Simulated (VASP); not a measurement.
# NaF (Fm-3m) in VASP: a series of runs

NaF is run at these levels: PBEsol; tasks: elastic constants.

All numbers are computed with VASP 6.6.1; they aren't measurements. Logs are shortened: lines on timing, memory, paths and dates and some standing lists are left out, and cuts for length are marked.

### 1 The cell of the first run

The structure is cubic, space group Fm-3m (No. 225). Conventional cell: a = 4.599 Å, b = 4.599 Å, c = 4.599 Å, α = 90.00°, β = 90.00°, γ = 90.00°. Within 3.0 Å of Na (site symmetry m-3m) lie 6 F at 2.30 Å. Within 3.0 Å of F (site symmetry m-3m) lie 6 Na at 2.30 Å.

### 2 Elastic constants, PBEsol

INCAR reads:

```
SYSTEM = NaF
PREC = Accurate
ENCUT = 600
EDIFF = 1E-8
ISMEAR = 0
SIGMA = 0.01
LREAL = .False.
LASPH = .True.
NELM = 80
ALGO = Normal
ISIF = 3
LWAVE = .False.
LCHARG = .True.
GGA = PS
NBANDS = 14
IBRION = 6
NFREE = 2
POTIM = 0.015
NSW = 1
```

KPOINTS reads:

```
regular mesh
0
Gamma
  8 8 8
  0 0 0
```

POSCAR reads:

```
NaF
1.0
    0.0000000000      2.2995128478      2.2995128478
    2.2995128478      0.0000000000      2.2995128478
    2.2995128478      2.2995128478      0.0000000000
Na F
1 1
Direct
    0.0000000000      0.0000000000      0.0000000000
    0.5000000000      0.5000000000      0.5000000000
```

Potentials or basis: VASP PAW PBE potentials, release 64 (Na_pv, F).

Run with:

```console
$ cat potpaw_PBE.64/Na_pv/POTCAR potpaw_PBE.64/F/POTCAR > POTCAR
$ mpirun -np 1 vasp_std > vasp.out
```

OUTCAR:

```text
SYSTEM = NaF
   PREC = Accurate
   ENCUT = 600
   EDIFF = 1E-8
   ISMEAR = 0
   LREAL = .False.
   LASPH = .True.
   NELM = 80
   ISIF = 3
   GGA = PS
   IBRION = 6
   NFREE = 2
   POTIM = 0.015
   NSW = 1

 ion  position               nearest neighbor table
   1  0.000  0.000  0.000-   2 2.30   2 2.30   2 2.30   2 2.30   2 2.30   2 2.30
   2  0.500  0.500  0.500-   1 2.30   1 2.30   1 2.30   1 2.30   1 2.30   1 2.30

  LATTYP: Found a face centered cubic cell.
 ALAT       =     4.5990256956

  Lattice vectors:

 A1 = (   0.0000000000,   2.2995128478,   2.2995128478)
 A2 = (   2.2995128478,   0.0000000000,   2.2995128478)
 A3 = (   2.2995128478,   2.2995128478,   0.0000000000)

Analysis of symmetry for initial positions (statically):
=====================================================================
 Subroutine PRICEL returns:
 Original cell was already a primitive cell.

 Routine SETGRP: Setting up the symmetry group for a
 face centered cubic supercell.

 Subroutine GETGRP returns: Found 48 space group operations
 (whereof 48 operations were pure point group operations)
 out of a pool of 48 trial point group operations.

The static configuration has the point symmetry O_h .

Analysis of symmetry for dynamics (positions and initial velocities):
=====================================================================
 Subroutine PRICEL returns:
 Original cell was already a primitive cell.

 Routine SETGRP: Setting up the symmetry group for a
 face centered cubic supercell.

 Subroutine GETGRP returns: Found 48 space group operations
 (whereof 48 operations were pure point group operations)
 out of a pool of 48 trial point group operations.

The dynamic configuration has the point symmetry O_h .

 Subroutine INISYM returns: Found 48 space group operations
 (whereof 48 operations are pure point group operations),
 and found     1 'primitive' translations

----------------------------------------------------------------------------------------

                                     Primitive cell

  volume of cell :      24.3185

  direct lattice vectors                    reciprocal lattice vectors
     0.000000000  2.299512848  2.299512848    -0.217437359  0.217437359  0.217437359
     2.299512848  0.000000000  2.299512848     0.217437359 -0.217437359  0.217437359
     2.299512848  2.299512848  0.000000000     0.217437359  0.217437359 -0.217437359

  length of vectors
     3.252002256  3.252002256  3.252002256     0.376612553  0.376612553  0.376612553

  position of ions in fractional coordinates (direct lattice)
     0.000000000  0.000000000  0.000000000
     0.500000000  0.500000000  0.500000000

  ion indices of the primitive-cell ions
   primitive index   ion index
                 1           1
                 2           2

----------------------------------------------------------------------------------------

 KPOINTS: regular mesh

Automatic generation of k-mesh.
 Grid dimensions read from file:
 generate k-points for:    8    8    8

 Generating k-lattice:

  Cartesian coordinates                     Fractional coordinates (reciprocal lattice)
    -0.027179670  0.027179670  0.027179670     0.125000000  0.000000000  0.000000000
     0.027179670 -0.027179670  0.027179670     0.000000000  0.125000000  0.000000000
     0.027179670  0.027179670 -0.027179670     0.000000000  0.000000000  0.125000000

  Length of vectors
     0.047076569  0.047076569  0.047076569

  Shift w.r.t. Gamma in fractional coordinates (k-lattice)
     0.000000000  0.000000000  0.000000000

 Subroutine IBZKPT returns following result:
 ===========================================

 Found     29 irreducible k-points:

 Following reciprocal coordinates:
            Coordinates               Weight
  0.000000  0.000000  0.000000      1.000000
  0.125000  0.000000  0.000000      8.000000
  0.250000  0.000000  0.000000      8.000000
[... 54 lines left out ...]
   EFERMI =   0.00;   METHOD = LEGACY
   ISMEAR =     0;   SIGMA  =   0.01  broadening in eV -4-tet -1-fermi 0-gaus
   EFERMI_NEDOS =   21; number of points for ismear=-14 and -15
   IALGO  =     38    algorithm
   IMIX   =      4    mixing-type and parameters
     AMIX     =   0.40;   BMIX     =  1.00
     AMIX_MAG =   1.60;   BMIX_MAG =  1.00
  volume/ion in A,a.u.               =      12.16        82.05
  Fermi-wavevector in a.u.,A,eV,Ry     =   1.361878  2.573577 25.234900  1.854713
  Thomas-Fermi vector in A             =   2.488416
   LORBIT       =      0    0 simple, 1 ext, 2 COOP (PROOUT), +10 PAW based schemes
   GGA     = PS    functional components
   LHFCALC =     F    Hartree Fock is set to
   AEXX    =    0.0000 exact exchange contribution
   IVDW    =     0    specifies the selected vdW correction
   LEPSILON=     F    determine dielectric tensor
   LRPA    =     F    only Hartree local field effects (RPA)
 finite differences with symmetry
 non-spin polarized calculation
 Gauss-broadening in eV      SIGMA  =   0.01
  energy-cutoff  :      600.00
  volume of cell :       24.32
 maximum number of plane-waves:       869
 NGX is ok and might be reduce to    28
   NGX = 13   NGY = 13   NGZ = 13

--------------------------------------- Ionic step        1  -------------------------------------------

 number of electron      14.0000003 magnetization

 Free energy of the ion-electron system (eV)
  ---------------------------------------------------
  ext. energy  EPLUGINS =         0.00000000
  ---------------------------------------------------
  free energy    TOTEN  =        -8.76829534 eV

  energy without entropy =       -8.76829534  energy(sigma->0) =       -8.76829534

------------------------ aborting loop because EDIFF is reached ----------------------------------------

  FORCE on cell =-STRESS in cart. coord.  units (eV):
  Direction    XX          YY          ZZ          XY          YZ          ZX
  --------------------------------------------------------------------------------------
  -------------------------------------------------------------------------------------
  Total        0.1370650      0.1370650      0.1370650      0.0000000      0.0000000      0.0000000
  in kB        9.0302480      9.0302480      9.0302480      0.0000000      0.0000000      0.0000000
  external PRESSURE =       9.0302480 kB  Pullay stress =       0.0000000 kB
[... 89 lines left out ...]
  FREE ENERGIE OF THE ION-ELECTRON SYSTEM (eV)
  ---------------------------------------------------
  free  energy   TOTEN  =        -8.7641609997 eV

  energy  without entropy=       -8.7641609997  energy(sigma->0) =       -8.76416100

[... ionic steps 4 to 14 ...]

--------------------------------------- Ionic step       15  -------------------------------------------

 number of electron      14.0000003 magnetization

------------------------ aborting loop because EDIFF is reached ----------------------------------------
[... 67 lines left out ...]
--------------------------------------- Ionic step       17  -------------------------------------------

 number of electron      14.0000001 magnetization

 Free energy of the ion-electron system (eV)
  ---------------------------------------------------
  ext. energy  EPLUGINS =         0.00000000
  ---------------------------------------------------
  free energy    TOTEN  =        -8.76801080 eV

  energy without entropy =       -8.76801080  energy(sigma->0) =       -8.76801080

 E-fermi :  -1.8870     XC(G=0):  -9.4477

 val. band max:       -2.0804688224   @ k =   0.0000   0.0000   0.0000
 cond. band min:       4.2018543240   @ k =   0.0000   0.0000   0.0000
 fundamental gap:      6.2823231464
 Fermi energy:        -1.8869722268

 k-point     1 :       0.0000    0.0000    0.0000
  band No.  band energies     occupation
      1     -21.1777      2.00000
      2     -20.7807      2.00000
      3     -20.7807      2.00000
      4     -20.7802      2.00000
      5      -2.0805      2.00000
      6      -2.0805      2.00000
      7      -2.0805      2.00000
      8       4.2019      0.00000
      9      16.9243      0.00000
     10      16.9247      0.00000
     11      16.9247      0.00000
     12      19.6552      0.00000
     13      22.0681      0.00000
     14      22.0683      0.00000
[... 377 lines left out ...]
      1     -21.5974      2.00000
      2     -20.8414      2.00000
      3     -20.8152      2.00000
      4     -20.1807      2.00000
      5      -3.4537      2.00000
      6      -2.6871      2.00000
      7      -2.4349      2.00000
      8       9.6811      0.00000
      9      10.6680      0.00000
     10      15.1727      0.00000
     11      17.0343      0.00000
     12      20.2178      0.00000
     13      21.3023      0.00000
     14      26.1850      0.00000

 [... further k-points ...]
[... 5 lines left out ...]
  --------------------------------------------------------------------------------------
  -------------------------------------------------------------------------------------
  Total        0.1416371      0.1373877      0.1373877     -0.0000000      0.0000000      0.0000000
  in kB        9.3314731      9.0515104      9.0515104     -0.0000000      0.0000000      0.0000000
  external PRESSURE =       9.1448313 kB  Pullay stress =       0.0000000 kB
[... 17 lines left out ...]
  FREE ENERGIE OF THE ION-ELECTRON SYSTEM (eV)
  ---------------------------------------------------
  free  energy   TOTEN  =        -8.7680108046 eV

  energy  without entropy=       -8.7680108046  energy(sigma->0) =       -8.76801080

 INTERNAL STRAIN TENSORS FROM STRAINED CELLS
 ============================================

 INTERNAL STRAIN TENSOR FOR ION    1 for displacements in x,y,z  (eV/Angst):
          X           Y           Z          XY          YZ          ZX
  --------------------------------------------------------------------------------
  x    -0.00000     0.00000     0.00000     0.00000    -0.00000     0.00000
  y     0.00000     0.00000    -0.00000    -0.00000     0.00000    -0.00000
  z     0.00000    -0.00000     0.00000    -0.00000    -0.00000     0.00000

 INTERNAL STRAIN TENSORS FROM DISPLACED ATOMS
 ============================================

 INTERNAL STRAIN TENSOR FOR ION    1 for displacements in x,y,z  (eV/Angst):
          X           Y           Z          XY          YZ          ZX
  --------------------------------------------------------------------------------
  x     0.00000     0.00000     0.00000     0.00000     0.00000     0.00000
  y     0.00000     0.00000     0.00000     0.00000     0.00000     0.00000
  z     0.00000     0.00000     0.00000     0.00000     0.00000     0.00000

 INTERNAL STRAIN TENSOR FOR ION    2 for displacements in x,y,z  (eV/Angst):
          X           Y           Z          XY          YZ          ZX
  --------------------------------------------------------------------------------
  x     0.00000     0.00000     0.00000     0.00000     0.00000     0.00000
  y     0.00000     0.00000     0.00000     0.00000     0.00000     0.00000
  z     0.00000     0.00000     0.00000     0.00000     0.00000     0.00000

 Eigenvectors and eigenvalues of the dynamical matrix
 ----------------------------------------------------

   1 f  =    7.690304 THz    48.319604 2PiTHz  256.520922 cm-1    31.804527 meV
             X         Y         Z           dx          dy          dz
      0.000000  0.000000  0.000000    -0.672056   -0.000000    0.000000
      2.299513  2.299513  2.299513     0.740500   -0.000000    0.000000
[... 21 lines left out ...]
   6 f/i=    0.006203 THz     0.038976 2PiTHz    0.206916 cm-1     0.025654 meV
             X         Y         Z           dx          dy          dz
      0.000000  0.000000  0.000000     0.467273    0.491217   -0.297829
      2.299513  2.299513  2.299513     0.424084    0.445814   -0.270301

--------------------------------------------------------------------------------------------------------

 ELASTIC MODULI CONTR FROM IONIC RELAXATION (kBar)
 Direction    XX          YY          ZZ          XY          YZ          ZX
 --------------------------------------------------------------------------------
 XX           0.0000      0.0000      0.0000      0.0000      0.0000      0.0000
 YY           0.0000      0.0000      0.0000      0.0000      0.0000      0.0000
 ZZ           0.0000      0.0000      0.0000      0.0000      0.0000      0.0000
 XY           0.0000      0.0000      0.0000      0.0000      0.0000      0.0000
 YZ           0.0000      0.0000      0.0000      0.0000      0.0000      0.0000
 ZX           0.0000      0.0000      0.0000      0.0000      0.0000      0.0000
 --------------------------------------------------------------------------------

 TOTAL ELASTIC MODULI (kBar)
 Direction    XX          YY          ZZ          XY          YZ          ZX
 --------------------------------------------------------------------------------
 XX        1131.1794    215.2274    215.2274      0.0000      0.0000      0.0000
 YY         215.2274   1131.1794    215.2274      0.0000      0.0000      0.0000
 ZZ         215.2274    215.2274   1131.1794      0.0000      0.0000      0.0000
 XY           0.0000      0.0000      0.0000    266.4741      0.0000      0.0000
 YZ           0.0000      0.0000      0.0000      0.0000    266.4741      0.0000
 ZX           0.0000      0.0000      0.0000      0.0000      0.0000    266.4741
 --------------------------------------------------------------------------------
```

Wall time 7.4 min (1 thread of AMD EPYC 7R13 (Zen 3), shared host); peak memory 0.2 GiB.

What came out:

```
Elastic constants C11, C12, C44                         : 114, 22, 27 GPa
Voigt bulk modulus                                      : 53 GPa
Highest phonon frequency at Γ, LO-TO splitting left out : 257 cm⁻¹
```

Phonon frequencies in cm⁻¹ (negative: imaginary):
```csv
q point,frequencies
"(0.000, 0.000, 0.000)",0 0 0 257 257 257
```

Elastic tensor in Voigt notation (GPa, in the Cartesian axes of the cell as first typed):
```
114  22  22   0   0   0
 22 114  22   0   0   0
 22  22 114   0   0   0
  0   0   0  27   0   0
  0   0   0   0  27   0
  0   0   0   0   0  27
```

Clamped-ion elastic tensor (GPa):
```
114  22  22   0   0   0
 22 114  22   0   0   0
 22  22 114   0   0   0
  0   0   0  27   0   0
  0   0   0   0  27   0
  0   0   0   0   0  27
```

Note on the elastic constants: the cell is under a pressure of 0.90 GPa, the mean of the first three numbers on OUTCAR's first "in kB" line. By the convention of its IBRION = 6 tables, VASP leaves the pressure out of the nine constants of the upper-left block (C11, C12, …, C33). The slopes of stress against strain, which give the moduli and decide stability, include it. So 0.90 GPa was added to those nine, and the others, such as C44, are unchanged. That makes C11 114 GPa in place of 113, and the Voigt bulk modulus 53 GPa in place of 52. The table in the OUTCAR excerpt is as VASP printed it.

Caveat: the PAW data sets were made with another functional, which shifts forces and pressure a little.

(Continued in part 2 of 2.)
